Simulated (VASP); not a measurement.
# TaN (R-3m) in VASP: further runs

The runs below take TaN through single point, with PBEsol.

All numbers are computed with VASP 6.6.1; they aren't measurements. Logs are shortened: lines on timing, memory, paths and dates and some standing lists are left out, and cuts for length are marked.

**1. The cell of the first run**

Symmetry: R-3m, No. 166, trigonal system. The conventional cell has a = 2.911 Å, b = 2.911 Å, c = 8.555 Å, α = 90.00°, β = 90.00°, γ = 120.00°. Within 3.0 Å of Ta (site symmetry -3m) lie 6 N at 2.20 Å and 6 Ta at 2.91 Å. N (site symmetry -3m) has 6 Ta at 2.20 Å and 6 N at 2.91 Å within 3.0 Å.

**2. Single point, PBEsol (10.47 Å³/atom)**

Contents of INCAR:

```
  PREC = Accurate
  ENCUT = 700
  EDIFF = 1E-6
  ISMEAR = 0
  SIGMA = 0.15
  LREAL = False
  LASPH = True
  NELM = 120
  ALGO = Normal
  ISIF = 2
  LWAVE = False
  LCHARG = True
  GGA = PS
  LELF = True
  LVHAR = True
  NBANDS = 16
  GGA_COMPAT = False
```

Contents of KPOINTS:

```
regular mesh
0
Gamma
  20 20 20
```

Contents of POSCAR:

```
TaN
1.0
    0.2739432882      2.3326353335      2.3326353335
    2.3326353335      0.2739432882      2.3326353335
    2.3326353335      2.3326353335      0.2739432882
Ta N
1 1
Direct
    0.5000000000      0.5000000000      0.5000000000
    0.0000000000      0.0000000000      0.0000000000
```

Potentials or basis: VASP PAW PBE potentials, release 64 (Ta_sv_GW, N).

The run is started by

```bash
cat potpaw_PBE.64/Ta_sv_GW/POTCAR potpaw_PBE.64/N/POTCAR > POTCAR
mpirun -np 1 vasp_std > vasp.out
```

OUTCAR:

```text
PREC = Accurate
   ENCUT = 700
   EDIFF = 1E-6
   ISMEAR = 0
   LREAL = False
   LASPH = True
   NELM = 120
   ISIF = 2
   GGA = PS

 ion  position               nearest neighbor table
   1  0.500  0.500  0.500-   2 2.20   2 2.20   2 2.20   2 2.20   2 2.20   2 2.20
   2  0.000  0.000  0.000-   1 2.20   1 2.20   1 2.20   1 2.20   1 2.20   1 2.20

  LATTYP: Found a trigonal (rhomboedric) cell.
 ALAT       =     3.3101994084
 COS(alpha) =     0.6132106929

  Lattice vectors:

 A1 = (   0.2739432882,   2.3326353335,   2.3326353335)
 A2 = (   2.3326353335,   0.2739432882,   2.3326353335)
 A3 = (   2.3326353335,   2.3326353335,   0.2739432882)

Analysis of symmetry for initial positions (statically):
=====================================================================
 Subroutine PRICEL returns:
 Original cell was already a primitive cell.

 Routine SETGRP: Setting up the symmetry group for a
 trigonal (rhombohedral) supercell.

 Subroutine GETGRP returns: Found 12 space group operations
 (whereof 12 operations were pure point group operations)
 out of a pool of 12 trial point group operations.

The static configuration has the point symmetry D_3d.

Analysis of symmetry for dynamics (positions and initial velocities):
=====================================================================
 Subroutine PRICEL returns:
 Original cell was already a primitive cell.

 Routine SETGRP: Setting up the symmetry group for a
 trigonal (rhombohedral) supercell.

 Subroutine GETGRP returns: Found 12 space group operations
 (whereof 12 operations were pure point group operations)
 out of a pool of 12 trial point group operations.

The dynamic configuration has the point symmetry D_3d.

 Subroutine INISYM returns: Found 12 space group operations
 (whereof 12 operations are pure point group operations),
 and found     1 'primitive' translations

----------------------------------------------------------------------------------------

                                     Primitive cell

  volume of cell :      20.9334

  direct lattice vectors                    reciprocal lattice vectors
     0.273943288  2.332635333  2.332635333    -0.256343083  0.229402224  0.229402224
     2.332635333  0.273943288  2.332635333     0.229402224 -0.256343083  0.229402224
     2.332635333  2.332635333  0.273943288     0.229402224  0.229402224 -0.256343083

  length of vectors
     3.310199408  3.310199408  3.310199408     0.413476163  0.413476163  0.413476163

  position of ions in fractional coordinates (direct lattice)
     0.500000000  0.500000000  0.500000000
     0.000000000  0.000000000  0.000000000

  ion indices of the primitive-cell ions
   primitive index   ion index
                 1           1
                 2           2

----------------------------------------------------------------------------------------

 KPOINTS: regular mesh

Automatic generation of k-mesh.
 Grid dimensions read from file:
 generate k-points for:   20   20   20

 Generating k-lattice:

  Cartesian coordinates                     Fractional coordinates (reciprocal lattice)
    -0.012817154  0.011470111  0.011470111     0.050000000 -0.000000000 -0.000000000
     0.011470111 -0.012817154  0.011470111    -0.000000000  0.050000000 -0.000000000
     0.011470111  0.011470111 -0.012817154    -0.000000000 -0.000000000  0.050000000

  Length of vectors
     0.020673808  0.020673808  0.020673808

  Shift w.r.t. Gamma in fractional coordinates (k-lattice)
     0.000000000  0.000000000  0.000000000

 Subroutine IBZKPT returns following result:
 ===========================================

 Found    781 irreducible k-points:

 Following reciprocal coordinates:
            Coordinates               Weight
  0.000000  0.000000  0.000000      1.000000
  0.050000 -0.000000 -0.000000      6.000000
  0.100000  0.000000  0.000000      6.000000
  0.150000  0.000000  0.000000      6.000000
  0.200000  0.000000  0.000000      6.000000
  0.250000  0.000000 -0.000000      6.000000
[... 16 lines left out ...]
 -0.400000  0.050000 -0.000000     12.000000
 -0.350000  0.050000 -0.000000     12.000000
 [... further k-points ...]
   k-points           NKPTS =    781   k-points in BZ     NKDIM =    781   number of bands    NBANDS=     16
   number of dos      NEDOS =    301   number of ions     NIONS =      2
   total plane-waves  NPLWV =  27000
   dimension x,y,z NGX =    30 NGY =   30 NGZ =   30
   dimension x,y,z NGXF=    60 NGYF=   60 NGZF=   60
   ions per type =               1   1
   NGX,Y,Z   is equivalent  to a cutoff of  15.07, 15.07, 15.07 a.u.
   NGXF,Y,Z  is equivalent  to a cutoff of  30.13, 30.13, 30.13 a.u.
 SYSTEM =  unknown system
   PREC   = accura    normal or accurate (medium, high low for compatibility)
   ISTART =      0    job   : 0-new  1-cont  2-samecut
   ICHARG =      2    charge: 1-file 2-atom 10-const
   ISPIN  =      1    spin polarized calculation?
   LNONCOLLINEAR =      F non collinear calculations
   LSORBIT =      F    spin-orbit coupling
   LASPH  =      T    aspherical Exc in radial PAW
   ENCUT  =  700.0 eV  51.45 Ry    7.17 a.u.   7.14  7.14  7.14*2*pi/ulx,y,z
   NELM   =    120;   NELMIN=  2; NELMDL= -5     # of ELM steps
   EDIFF  = 0.1E-05   stopping-criterion for ELM
   LREAL  =      F    real-space projection
   EDIFFG = 0.1E-04   stopping-criterion for IOM
   NSW    =      0    number of steps for IOM
   IBRION =     -1    ionic relax: 0-MD 1-quasi-New 2-CG
   NFREE  =      0    steps in history (QN), initial steepest desc. (CG)
   ISIF   =      2    stress and relaxation
   ISYM   =      2    0-nonsym 1-usesym 2-fastsym
   POTIM  = 0.5000    time-step for ionic-motion
   TEBEG  =    0.0;   TEEND  =   0.0 temperature during run
   PSTRESS=    0.0 pullay stress
   NELECT =      18.0000    total number of electrons
   NUPDOWN=      -1.0000    fix difference up-down
   EMIN   =  10.00;   EMAX   =-10.00  energy-range for DOS
   EFERMI =   0.00;   METHOD = LEGACY
   ISMEAR =     0;   SIGMA  =   0.15  broadening in eV -4-tet -1-fermi 0-gaus
   EFERMI_NEDOS =   21; number of points for ismear=-14 and -15
   IALGO  =     38    algorithm
   IMIX   =      4    mixing-type and parameters
     AMIX     =   0.40;   BMIX     =  1.00
     AMIX_MAG =   1.60;   BMIX_MAG =  1.00
  volume/ion in A,a.u.               =      10.47        70.63
  Fermi-wavevector in a.u.,A,eV,Ry     =   1.556750  2.941830 32.973307  2.423470
  Thomas-Fermi vector in A             =   2.660500
   LORBIT       =      0    0 simple, 1 ext, 2 COOP (PROOUT), +10 PAW based schemes
   GGA     = PS    functional components
   LHFCALC =     F    Hartree Fock is set to
   AEXX    =    0.0000 exact exchange contribution
   IVDW    =     0    specifies the selected vdW correction
   LEPSILON=     F    determine dielectric tensor
   LRPA    =     F    only Hartree local field effects (RPA)
 non-spin polarized calculation
 Gauss-broadening in eV      SIGMA  =   0.15
  energy-cutoff  :      700.00
  volume of cell :       20.93
 maximum number of plane-waves:       903
 NGX is ok and might be reduce to    30

 number of electron      18.0000000 magnetization

 Free energy of the ion-electron system (eV)
  ---------------------------------------------------
  ext. energy  EPLUGINS =         0.00000000
  ---------------------------------------------------
  free energy    TOTEN  =       -25.60195846 eV

  energy without entropy =      -25.59181557  energy(sigma->0) =      -25.59688701

 E-fermi :  13.3652     XC(G=0): -14.0507

 val. band max:       13.3651735834   @ k =   0.3500   0.3500   0.3000
 cond. band min:      13.3693172377   @ k =  -0.1000  -0.1000   0.0500
 fundamental gap:      0.0041436543
 Fermi energy:        13.3652321441

 k-point     1 :       0.0000    0.0000    0.0000
  band No.  band energies     occupation
      1     -55.6801      2.00000
      2     -22.0939      2.00000
      3     -21.6597      2.00000
      4     -21.6597      2.00000
      5      -4.9650      2.00000
      6       9.4221      2.00000
[... 8 lines left out ...]
     15      23.3395      0.00000
     16      35.7605      0.00000

 k-point     2 :       0.0500   -0.0000   -0.0000
  band No.  band energies     occupation
      1     -55.6777      2.00000
      2     -22.0936      2.00000
      3     -21.6908      2.00000
      4     -21.6651      2.00000
      5      -4.8986      2.00000
      6       9.1073      2.00000
[... 8 lines left out ...]
     15      23.5862      0.00000
     16      35.1205      0.00000

 k-point     3 :       0.1000    0.0000    0.0000
  band No.  band energies     occupation
      1     -55.6711      2.00000
      2     -22.0934      2.00000
      3     -21.7798      2.00000
      4     -21.6808      2.00000
      5      -4.7045      2.00000
      6       8.5466      2.00000
[... 8 lines left out ...]
     15      24.2776      0.00000
     16      33.5308      0.00000

 k-point     4 :       0.1500    0.0000    0.0000
  band No.  band energies     occupation
      1     -55.6607      2.00000
      2     -22.0970      2.00000
      3     -21.9115      2.00000
      4     -21.7052      2.00000
      5      -4.3967      2.00000
      6       7.8969      2.00000
[... 8 lines left out ...]
     15      25.2754      0.00000
     16      31.8146      0.00000

 k-point     5 :       0.2000    0.0000    0.0000
  band No.  band energies     occupation
      1     -55.6476      2.00000
      2     -22.1412      2.00000
      3     -22.0335      2.00000
      4     -21.7356      2.00000
      5      -3.9966      2.00000
      6       7.2455      2.00000
[... 8 lines left out ...]
     15      26.3184      0.00000
     16      30.3055      0.00000

 k-point     6 :       0.2500    0.0000   -0.0000
  band No.  band energies     occupation
      1     -55.6331      2.00000
      2     -22.2951      2.00000
      3     -22.0584      2.00000
      4     -21.7692      2.00000
      5      -3.5306      2.00000
      6       6.5575      2.00000
[... 8 lines left out ...]
     15      26.8147      0.00000
     16      29.3964      0.00000

 k-point     7 :       0.3000    0.0000    0.0000
  band No.  band energies     occupation
      1     -55.6185      2.00000
      2     -22.4685      2.00000
      3     -22.0585      2.00000
      4     -21.8025      2.00000
      5      -3.0295      2.00000
      6       5.6402      2.00000
[... 8 lines left out ...]
     15      26.3545      0.00000
     16      28.9562      0.00000

 k-point     8 :       0.3500    0.0000   -0.0000
  band No.  band energies     occupation
      1     -55.6053      2.00000
      2     -22.6237      2.00000
      3     -22.0555      2.00000
      4     -21.8322      2.00000
      5      -2.5311      2.00000
      6       4.8102      2.00000
[... 8 lines left out ...]
     15      25.6921      0.00000
     16      28.1085      0.00000

 k-point     9 :       0.4000    0.0000    0.0000
  band No.  band energies     occupation
      1     -55.5948      2.00000
      2     -22.7450      2.00000
      3     -22.0524      2.00000
      4     -21.8557      2.00000
      5      -2.0856      2.00000
      6       4.1309      2.00000
[... 8 lines left out ...]
     15      25.0918      0.00000
     16      27.2990      0.00000
[... 172 lines left out ...]
 k-point    19 :       0.4000    0.0500    0.0000
  band No.  band energies     occupation
      1     -55.5984      2.00000
      2     -22.6887      2.00000
      3     -22.0642      2.00000
      4     -21.8602      2.00000
      5      -2.2561      2.00000
      6       4.4149      2.00000
[... 8 lines left out ...]
     15      25.1100      0.00000
     16      27.5795      0.00000

 k-point    20 :       0.4500    0.0500   -0.0000
  band No.  band energies     occupation
      1     -55.5899      2.00000
      2     -22.7842      2.00000
      3     -22.0587      2.00000
      4     -21.8815      2.00000
      5      -1.8952      2.00000
      6       3.8866      2.00000
[... 8 lines left out ...]
     15      24.6214      0.00000
     16      26.9184      0.00000

 k-point    21 :       0.5000    0.0500   -0.0000
  band No.  band energies     occupation
      1     -55.5856      2.00000
      2     -22.8329      2.00000
      3     -22.0539      2.00000
      4     -21.8929      2.00000
      5      -1.7004      2.00000
      6       3.6056      2.00000
[... 8 lines left out ...]
     15      24.3032      0.00000
     16      26.5852      0.00000

 k-point    22 :      -0.4500    0.0500   -0.0000
  band No.  band energies     occupation
      1     -55.5858      2.00000
      2     -22.8306      2.00000
      3     -22.0504      2.00000
      4     -21.8936      2.00000
      5      -1.7280      2.00000
      6       3.6314      2.00000
[... 8 lines left out ...]
     15      24.4867      0.00000
     16      26.5637      0.00000

 k-point    23 :      -0.4000    0.0500   -0.0000
  band No.  band energies     occupation
      1     -55.5905      2.00000
      2     -22.7776      2.00000
      3     -22.0488      2.00000
      4     -21.8833      2.00000
      5      -1.9703      2.00000
      6       3.9593      2.00000
[... 8 lines left out ...]
     15      25.1272      0.00000
     16      26.8136      0.00000

 k-point    24 :      -0.3500    0.0500   -0.0000
  band No.  band energies     occupation
      1     -55.5993      2.00000
      2     -22.6778      2.00000
      3     -22.0491      2.00000
      4     -21.8631      2.00000
      5      -2.3629      2.00000
      6       4.5278      2.00000
[... 8 lines left out ...]
     15      25.7938      0.00000
     16      27.5582      0.00000

 [... further k-points ...]

------------------------ aborting loop because EDIFF is reached ----------------------------------------

  FORCE on cell =-STRESS in cart. coord.  units (eV):
  Direction    XX          YY          ZZ          XY          YZ          ZX
  --------------------------------------------------------------------------------------
  -------------------------------------------------------------------------------------
  Total        0.2221772      0.2221772      0.2221772     -0.8479931     -0.8479931     -0.8479931
  in kB       17.0047213     17.0047213     17.0047213    -64.9026322    -64.9026322    -64.9026322
  external PRESSURE =      17.0047213 kB  Pullay stress =       0.0000000 kB

 VOLUME and BASIS-vectors are now :
 -----------------------------------------------------------------------------
  energy-cutoff  :      700.00
  volume of cell :       20.93
      direct lattice vectors                 reciprocal lattice vectors
     0.273943288  2.332635333  2.332635333    -0.256343083  0.229402224  0.229402224
     2.332635333  0.273943288  2.332635333     0.229402224 -0.256343083  0.229402224
     2.332635333  2.332635333  0.273943288     0.229402224  0.229402224 -0.256343083

 POSITION                                       TOTAL-FORCE (eV/Angst)
 -----------------------------------------------------------------------------------
      2.46961      2.46961      2.46961         0.000000      0.000000      0.000000
      0.00000      0.00000      0.00000        -0.000000     -0.000000     -0.000000
 -----------------------------------------------------------------------------------
    total drift:                               -0.000000     -0.000000      0.000000

  FREE ENERGIE OF THE ION-ELECTRON SYSTEM (eV)
  ---------------------------------------------------
  free  energy   TOTEN  =       -25.6019584556 eV

  energy  without entropy=      -25.5918155679  energy(sigma->0) =      -25.59688701
```

It took 6.4 min on 1 thread of AMD EPYC 7R13 (Zen 3), shared host; peak memory 0.53 GiB.

Results:

- Free energy: -25.6020 eV
- Pressure: 1.7 GPa
- Band gap on the k mesh: zero (bands 9 and 10 overlap by 2.23 eV)

Stress tensor (GPa, compression positive):
```
 1.70 -6.49 -6.49
-6.49  1.70 -6.49
-6.49 -6.49  1.70
```

Caveat: the PAW data sets were made with another functional, which shifts forces and pressure a little; spin-orbit coupling is left out, which moves the levels of the heavy elements.

(Part 1 of 2 ends here.)
